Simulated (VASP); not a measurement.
# AlN (F-43m) in VASP: further runs, part 2 of 2

VASP 6.6.1.

### 3 Elastic constants, LDA

This run uses another cell than the first one, of 9.88 Å³/atom, 1.028 times its volume.

File INCAR:

```
SYSTEM = AlN
  PREC = Accurate
  ENCUT = 600
  EDIFF = 1E-8
  ISMEAR = 0
  SIGMA = 0.01
  LREAL = .FALSE.
  LASPH = .TRUE.
  NELM = 60
  ALGO = Normal
  ISIF = 3
  LWAVE = .FALSE.
  LCHARG = .FALSE.
  IBRION = 6
  NFREE = 2
  POTIM = 0.015
  NSW = 1
```

File KPOINTS:

```
Automatic mesh
0
G
  10 10 10
  0 0 0
```

File POSCAR:

```
AlN
1.0
    0.0000000000      2.1455757932      2.1455757932
    2.1455757932      0.0000000000      2.1455757932
    2.1455757932      2.1455757932      0.0000000000
Al N
1 1
Direct
    0.0000000000      0.0000000000      0.0000000000
    0.7500000000      0.7500000000      0.7500000000
```

Potentials or basis: VASP PAW LDA potentials, release 64 (Al, N).

Started as:

```sh
> cat potpaw_LDA.64/Al/POTCAR potpaw_LDA.64/N/POTCAR > POTCAR
> mpirun -np 1 vasp_std > vasp.out
```

OUTCAR:

```text
SYSTEM = AlN
   PREC = Accurate
   ENCUT = 600
   EDIFF = 1E-8
   ISMEAR = 0
   LREAL = .FALSE.
   LASPH = .TRUE.
   NELM = 60
   ISIF = 3
   IBRION = 6
   NFREE = 2
   POTIM = 0.015
   NSW = 1

 ion  position               nearest neighbor table
   1  0.000  0.000  0.000-   2 1.86   2 1.86   2 1.86   2 1.86
   2  0.750  0.750  0.750-   1 1.86   1 1.86   1 1.86   1 1.86

  LATTYP: Found a face centered cubic cell.
 ALAT       =     4.2911515864

  Lattice vectors:

 A1 = (   0.0000000000,   2.1455757932,   2.1455757932)
 A2 = (   2.1455757932,   0.0000000000,   2.1455757932)
 A3 = (   2.1455757932,   2.1455757932,   0.0000000000)

Analysis of symmetry for initial positions (statically):
=====================================================================
 Subroutine PRICEL returns:
 Original cell was already a primitive cell.

 Routine SETGRP: Setting up the symmetry group for a
 face centered cubic supercell.

 Subroutine GETGRP returns: Found 24 space group operations
 (whereof 24 operations were pure point group operations)
 out of a pool of 48 trial point group operations.

The static configuration has the point symmetry T_d .

Analysis of symmetry for dynamics (positions and initial velocities):
=====================================================================
 Subroutine PRICEL returns:
 Original cell was already a primitive cell.

 Routine SETGRP: Setting up the symmetry group for a
 face centered cubic supercell.

 Subroutine GETGRP returns: Found 24 space group operations
 (whereof 24 operations were pure point group operations)
 out of a pool of 48 trial point group operations.

The dynamic configuration has the point symmetry T_d .

 Subroutine INISYM returns: Found 24 space group operations
 (whereof 24 operations are pure point group operations),
 and found     1 'primitive' translations

----------------------------------------------------------------------------------------

                                     Primitive cell

  volume of cell :      19.7543

  direct lattice vectors                    reciprocal lattice vectors
     0.000000000  2.145575793  2.145575793    -0.233037678  0.233037678  0.233037678
     2.145575793  0.000000000  2.145575793     0.233037678 -0.233037678  0.233037678
     2.145575793  2.145575793  0.000000000     0.233037678  0.233037678 -0.233037678

  length of vectors
     3.034302386  3.034302386  3.034302386     0.403633098  0.403633098  0.403633098

  position of ions in fractional coordinates (direct lattice)
     0.000000000  0.000000000  0.000000000
     0.750000000  0.750000000  0.750000000
[... 231 lines left out ...]

[... ionic steps 4 to 14 ...]

--------------------------------------- Ionic step       15  -------------------------------------------

 number of electron       7.9999999 magnetization

------------------------ aborting loop because EDIFF is reached ----------------------------------------
[... 67 lines left out ...]
--------------------------------------- Ionic step       17  -------------------------------------------

 number of electron       7.9999999 magnetization

 Free energy of the ion-electron system (eV)
  ---------------------------------------------------
  ext. energy  EPLUGINS =         0.00000000
  ---------------------------------------------------
  free energy    TOTEN  =       -16.35326399 eV

  energy without entropy =      -16.35326399  energy(sigma->0) =      -16.35326399

 E-fermi :   6.3984     XC(G=0): -11.5002

 val. band max:        6.2626880718   @ k =   0.0000   0.0000   0.0000
 cond. band min:       9.4673511793   @ k =   0.5000   0.5000   0.0000
 fundamental gap:      3.2046631075
 Fermi energy:         6.3984430835

 k-point     1 :       0.0000    0.0000    0.0000
  band No.  band energies     occupation
      1      -8.9180      2.00000
      2       6.1821      2.00000
      3       6.2228      2.00000
      4       6.2627      2.00000
      5      10.9399      0.00000
      6      19.0823      0.00000
      7      19.0870      0.00000
      8      19.0908      0.00000
[... 243 lines left out ...]
 k-point    24 :       0.4000    0.3000    0.0000
  band No.  band energies     occupation
      1      -6.7008      2.00000
      2       1.9536      2.00000
      3       4.4320      2.00000
      4       4.7598      2.00000
      5      11.1639      0.00000
      6      15.9032      0.00000
      7      18.9804      0.00000
      8      21.1675      0.00000

 [... further k-points ...]
[... 5 lines left out ...]
  --------------------------------------------------------------------------------------
  -------------------------------------------------------------------------------------
  Total        1.0713806      1.0782363      1.0782363      0.0000000     -0.1765522      0.0000000
  in kB       86.8945960     87.4506353     87.4506353      0.0000000    -14.3193139      0.0000000
  external PRESSURE =      87.2652888 kB  Pullay stress =       0.0000000 kB
[... 17 lines left out ...]
  FREE ENERGIE OF THE ION-ELECTRON SYSTEM (eV)
  ---------------------------------------------------
  free  energy   TOTEN  =       -16.3532639920 eV

  energy  without entropy=      -16.3532639920  energy(sigma->0) =      -16.35326399

 INTERNAL STRAIN TENSORS FROM STRAINED CELLS
 ============================================

 INTERNAL STRAIN TENSOR FOR ION    1 for displacements in x,y,z  (eV/Angst):
          X           Y           Z          XY          YZ          ZX
  --------------------------------------------------------------------------------
  x     0.00000    -0.00000     0.00000     0.00000   -11.78449    -0.00000
  y    -0.00000    -0.00000     0.00000     0.00000     0.00000   -11.78401
  z    -0.00000    -0.00000     0.00000   -11.78354     0.00000     0.00000

 INTERNAL STRAIN TENSORS FROM DISPLACED ATOMS
 ============================================

 INTERNAL STRAIN TENSOR FOR ION    1 for displacements in x,y,z  (eV/Angst):
          X           Y           Z          XY          YZ          ZX
  --------------------------------------------------------------------------------
  x     0.00000     0.00000     0.00000     0.00000   -11.78558     0.00000
  y     0.00000    -0.00000     0.00000     0.00000     0.00000   -11.78558
  z     0.00000     0.00000     0.00000   -11.78558     0.00000     0.00000

 INTERNAL STRAIN TENSOR FOR ION    2 for displacements in x,y,z  (eV/Angst):
          X           Y           Z          XY          YZ          ZX
  --------------------------------------------------------------------------------
  x     0.00000     0.00000     0.00000     0.00000    11.76942     0.00000
  y     0.00000     0.00000     0.00000     0.00000     0.00000    11.76942
  z     0.00000     0.00000     0.00000    11.76942     0.00000     0.00000

 Eigenvectors and eigenvalues of the dynamical matrix
 ----------------------------------------------------

   1 f  =   21.140873 THz   132.832021 2PiTHz  705.183609 cm-1    87.431585 meV
             X         Y         Z           dx          dy          dz
      0.000000  0.000000  0.000000     0.000000    0.567497   -0.140351
      3.218364  3.218364  3.218364     0.000000   -0.787596    0.194785
[... 21 lines left out ...]
   6 f/i=    0.002531 THz     0.015902 2PiTHz    0.084422 cm-1     0.010467 meV
             X         Y         Z           dx          dy          dz
      0.000000  0.000000  0.000000     0.290170    0.716949    0.245018
      3.218364  3.218364  3.218364     0.209080    0.516593    0.176546

--------------------------------------------------------------------------------------------------------

 ELASTIC MODULI CONTR FROM IONIC RELAXATION (kBar)
 Direction    XX          YY          ZZ          XY          YZ          ZX
 --------------------------------------------------------------------------------
 XX          -0.0000     -0.0000     -0.0000     -0.0000      0.0000     -0.0000
 YY          -0.0000     -0.0000     -0.0000     -0.0000     -0.0000     -0.0000
 ZZ          -0.0000     -0.0000     -0.0000      0.0000     -0.0000     -0.0000
 XY          -0.0000     -0.0000      0.0000   -667.3476      0.0000      0.0000
 YZ           0.0000     -0.0000     -0.0000      0.0000   -667.3476      0.0000
 ZX          -0.0000     -0.0000     -0.0000      0.0000      0.0000   -667.3476
 --------------------------------------------------------------------------------

 TOTAL ELASTIC MODULI (kBar)
 Direction    XX          YY          ZZ          XY          YZ          ZX
 --------------------------------------------------------------------------------
 XX        3205.8484   1928.5357   1928.5357     -0.0000      0.0000     -0.0000
 YY        1928.5357   3205.8484   1928.5357     -0.0000     -0.0000     -0.0000
 ZZ        1928.5357   1928.5357   3205.8484     -0.0000     -0.0000     -0.0000
 XY          -0.0000     -0.0000     -0.0000   1944.7845      0.0000      0.0000
 YZ           0.0000     -0.0000     -0.0000      0.0000   1944.7845     -0.0000
 ZX          -0.0000     -0.0000     -0.0000      0.0000     -0.0000   1944.7845
 --------------------------------------------------------------------------------
```

OSZICAR:

```text
N       E                     dE             d eps       ncg     rms          rms(c)
DAV:   1     0.962213261582E+01    0.96221E+01   -0.44742E+03   800   0.953E+02
DAV:   2    -0.186228906289E+02   -0.28245E+02   -0.27304E+02  1056   0.137E+02
DAV:   3    -0.190035866339E+02   -0.38070E+00   -0.38070E+00   872   0.204E+01
[... 169 lines left out ...]
DAV:   3    -0.163532591365E+02    0.10174E-02   -0.39032E-03  3304   0.561E-01    0.342E-02
DAV:   4    -0.163532700936E+02   -0.10957E-04   -0.20915E-04  3120   0.147E-01    0.249E-02
DAV:   5    -0.163532644403E+02    0.56533E-05   -0.86555E-06  3672   0.277E-02    0.687E-03
DAV:   6    -0.163532639930E+02    0.44726E-06   -0.20767E-06  3120   0.134E-02    0.380E-03
DAV:   7    -0.163532639920E+02    0.99720E-09   -0.83915E-08  3272   0.312E-03
  17 F= -.16353264E+02 E0= -.16353264E+02  d E =-.516960E-85
```

stdout:

```text
POSCAR found type information on POSCAR AlN
 POSCAR found :  2 types and       2 ions
 scaLAPACK will be used
 LDA part: xc-table for (Slater(with rela. corr.)+CA(PZ))
 , standard interpolation
 POSCAR, INCAR and KPOINTS ok, starting setup
 FFT: planning ... GRIDC
 FFT: planning ... GRID_SOFT
 FFT: planning ... GRID
 WAVECAR not read
 entering main loop
 Found     2 degrees of freedom:
 Adding 6 more for cell shape distortion
 Finite differences POTIM= 0.01500 DOF=   8
 bond charge predicted
 Finite differences progress:
 bond charge predicted
 Finite differences progress:
 bond charge predicted
 Finite differences progress:
 bond charge predicted
 Finite differences progress:
 bond charge predicted
 Finite differences progress:
 bond charge predicted
 Finite differences progress:
 bond charge predicted
 Finite differences progress:
 bond charge predicted
 Finite differences progress:
 bond charge predicted
 Finite differences progress:
 bond charge predicted
 Finite differences progress:
 bond charge predicted
 Finite differences progress:
 bond charge predicted
 Finite differences progress:
 bond charge predicted
 Finite differences progress:
 bond charge predicted
 Finite differences progress:
 bond charge predicted
 Finite differences progress:
 bond charge predicted
 Finite differences progress:
```

It took 89 s on 1 thread of Intel Xeon 6975P-C (Granite Rapids), shared host; peak memory 0.23 GiB.

What came out:

* Elastic constants C11, C12, C44: 329, 202, 194 GPa
* Voigt bulk modulus: 244 GPa
* Highest phonon frequency at Γ, LO-TO splitting left out: 705 cm⁻¹

Phonon frequencies in cm⁻¹ (negative: imaginary):
```
              q point        frequencies
(0.000, 0.000, 0.000)  0 0 0 705 705 705
```

Elastic tensor in Voigt notation (GPa, in the Cartesian axes of the cell as first typed):
```
329 202 202   0   0   0
202 329 202   0   0   0
202 202 329   0   0   0
  0   0   0 194   0   0
  0   0   0   0 194   0
  0   0   0   0   0 194
```

Clamped-ion elastic tensor (GPa):
```
329 202 202   0   0   0
202 329 202   0   0   0
202 202 329   0   0   0
  0   0   0 261   0   0
  0   0   0   0 261   0
  0   0   0   0   0 261
```

Pressure term: the cell is under a pressure of 8.7 GPa, the mean of the first three numbers on OUTCAR's first "in kB" line. That line isn't among those quoted here. By the convention of its IBRION = 6 tables, VASP leaves the pressure out of the nine constants of the upper-left block (C11, C12, …, C33). The slopes of stress against strain, which give the moduli and decide stability, include it. So 8.7 GPa was added to those nine, and the others, such as C44, are unchanged. That makes C11 329 GPa in place of 321, and the Voigt bulk modulus 244 GPa in place of 235. The table in the OUTCAR excerpt is as VASP printed it.

Caveat: the cell is under stress, which shifts elastic constants.

### 4 Vibrations by perturbation theory, LDA

This run uses another cell than the first one, of 10.14 Å³/atom, 1.055 times its volume.

File INCAR:

```
  PREC = Accurate
  ENCUT = 520
  EDIFF = 1E-8
  ISMEAR = 0
  SIGMA = 0.01
  LREAL = F
  LASPH = T
  NELM = 100
  ALGO = Normal
  ISIF = 2
  LWAVE = F
  LCHARG = F
  NBANDS = 11
  IBRION = 8
  NSW = 1
  LEPSILON = T
```

File KPOINTS:

```
regular mesh
0
Gamma
  10 10 10
```

File POSCAR:

```
AlN
1.0
    0.0000000000      2.1643823157      2.1643823157
    2.1643823157      0.0000000000      2.1643823157
    2.1643823157      2.1643823157      0.0000000000
Al N
1 1
Direct
    0.0000000000      0.0000000000      0.0000000000
    0.7500000000      0.7500000000      0.7500000000
```

Potentials or basis: VASP PAW LDA potentials, release 64 (Al, N).

Started as:

```sh
> cat potpaw_LDA.64/Al/POTCAR potpaw_LDA.64/N/POTCAR > POTCAR
> mpirun -np 1 vasp_std > vasp.out
```

OUTCAR:

```text
PREC = Accurate
   ENCUT = 520
   EDIFF = 1E-8
   ISMEAR = 0
   LREAL = F
   LASPH = T
   NELM = 100
   ISIF = 2
   IBRION = 8
   NSW = 1
   LEPSILON = T

 ion  position               nearest neighbor table
   1  0.000  0.000  0.000-   2 1.87   2 1.87   2 1.87   2 1.87
   2  0.750  0.750  0.750-   1 1.87   1 1.87   1 1.87   1 1.87

  LATTYP: Found a face centered cubic cell.
 ALAT       =     4.3287646314

  Lattice vectors:

 A1 = (   0.0000000000,   2.1643823157,   2.1643823157)
 A2 = (   2.1643823157,   0.0000000000,   2.1643823157)
 A3 = (   2.1643823157,   2.1643823157,   0.0000000000)

Analysis of symmetry for initial positions (statically):
=====================================================================
 Subroutine PRICEL returns:
 Original cell was already a primitive cell.
[... 635 lines left out ...]
  z     0.00000     0.00000     0.00000    10.19084     0.00000     0.00000

 SECOND DERIVATIVES (NOT SYMMETRIZED)
 ------------------------------------
               1X          1Y          1Z          2X          2Y          2Z
  1X   -15.654080    0.000000   -0.000000   15.654080   -0.000000    0.000000
  1Y     0.000000  -15.654080    0.000000   -0.000000   15.654080   -0.000000
  1Z    -0.000000    0.000000  -15.654080    0.000000   -0.000000   15.654080
  2X    15.651386    0.000000   -0.000000  -15.651386   -0.000000    0.000000
  2Y     0.000000   15.651386    0.000000   -0.000000  -15.651386   -0.000000
  2Z    -0.000000    0.000000   15.651386    0.000000   -0.000000  -15.651386

 Eigenvectors and eigenvalues of the dynamical matrix
 ----------------------------------------------------

   1 f  =   20.371730 THz   127.999358 2PiTHz  679.527784 cm-1    84.250670 meV
             X         Y         Z           dx          dy          dz
      0.000000  0.000000  0.000000    -0.584531    0.000000    0.000000
      3.246573  3.246573  3.246573     0.811371    0.000000    0.000000
[... 21 lines left out ...]
   6 f/i=    0.000832 THz     0.005225 2PiTHz    0.027739 cm-1     0.003439 meV
             X         Y         Z           dx          dy          dz
      0.000000  0.000000  0.000000    -0.573726    0.542910    0.185500
      3.246573  3.246573  3.246573    -0.413326    0.391125    0.133638

--------------------------------------------------------------------------------------------------------

 MACROSCOPIC STATIC DIELECTRIC TENSOR IONIC CONTRIBUTION
 ------------------------------------------------------
           3.645575    -0.000000    -0.000000
          -0.000000     3.645575    -0.000000
          -0.000000    -0.000000     3.645575
 ------------------------------------------------------

 ELASTIC MODULI CONTR FROM IONIC RELAXATION (kBar)
 Direction    XX          YY          ZZ          XY          YZ          ZX
 --------------------------------------------------------------------------------
 XX          -0.0000     -0.0000     -0.0000      0.0000      0.0000      0.0000
 YY          -0.0000     -0.0000     -0.0000      0.0000      0.0000     -0.0000
 ZZ          -0.0000     -0.0000     -0.0000     -0.0000      0.0000      0.0000
 XY           0.0000      0.0000     -0.0000   -494.4200      0.0000      0.0000
 YZ           0.0000      0.0000      0.0000      0.0000   -494.4200      0.0000
 ZX           0.0000     -0.0000      0.0000      0.0000      0.0000   -494.4200
 --------------------------------------------------------------------------------

 PIEZOELECTRIC TENSOR IONIC CONTR  for field in x, y, z        (C/m^2)
          XX          YY          ZZ          XY          YZ          ZX
  --------------------------------------------------------------------------------
  x     0.00000     0.00000     0.00000     0.00000    -1.26329     0.00000
  y     0.00000    -0.00000     0.00000     0.00000     0.00000    -1.26329
  z     0.00000     0.00000    -0.00000    -1.26329     0.00000     0.00000
```

OSZICAR:

```text
N       E                     dE             d eps       ncg     rms          rms(c)
DAV:   1     0.991753623744E+01    0.99175E+01   -0.38533E+03  1050   0.606E+02
DAV:   2    -0.181536963592E+02   -0.28071E+02   -0.27140E+02  1232   0.131E+02
DAV:   3    -0.189580511885E+02   -0.80435E+00   -0.80331E+00  1269   0.205E+01
DAV:   4    -0.189614850967E+02   -0.34339E-02   -0.34337E-02  1190   0.161E+00
[... 135 lines left out ...]
RMM:   7    -0.235053453755E+00   -0.35783E-06   -0.58028E-08  6519   0.522E-04    0.651E-05
RMM:   8    -0.235052212661E+00    0.12411E-05   -0.18373E-09  6587   0.831E-05    0.262E-05
RMM:   9    -0.235052194161E+00    0.18500E-07    0.12283E-09  6741   0.215E-05    0.224E-06
RMM:  10    -0.235052232603E+00   -0.38442E-07    0.76034E-10  6577   0.563E-06    0.993E-07
RMM:  11    -0.235052230630E+00    0.19736E-08    0.14960E-09  5164   0.406E-06    0.682E-08
 Linear response finished
```

It took 59 s on 1 thread of Intel Xeon 6975P-C (Granite Rapids), shared host; peak memory 0.21 GiB.

What came out:

```yaml
Electronic_dielectric_tensor_diagonal: 4.53
Born_charges_mean_of_the_diagonal: Al +2.53; N -2.53 e
Highest_phonon_frequency_at_Γ_LO-TO_splitting_left_out: 680 cm⁻¹
```

Phonon frequencies in cm⁻¹ (negative: imaginary):
```csv
q point,frequencies
"(0.000, 0.000, 0.000)",0 0 0 680 680 680
```

Electronic dielectric tensor:
```
4.53 0.00 0.00
0.00 4.53 0.00
0.00 0.00 4.53
```

Born effective charge tensors (e):
atom 1, Al
```
2.53 0.00 0.00
0.00 2.53 0.00
0.00 0.00 2.53
```
atom 2, N
```
-2.53  0.00  0.00
 0.00 -2.53  0.00
 0.00  0.00 -2.53
```

Caveat: the cell wasn't relaxed at this level first, which shifts response properties.
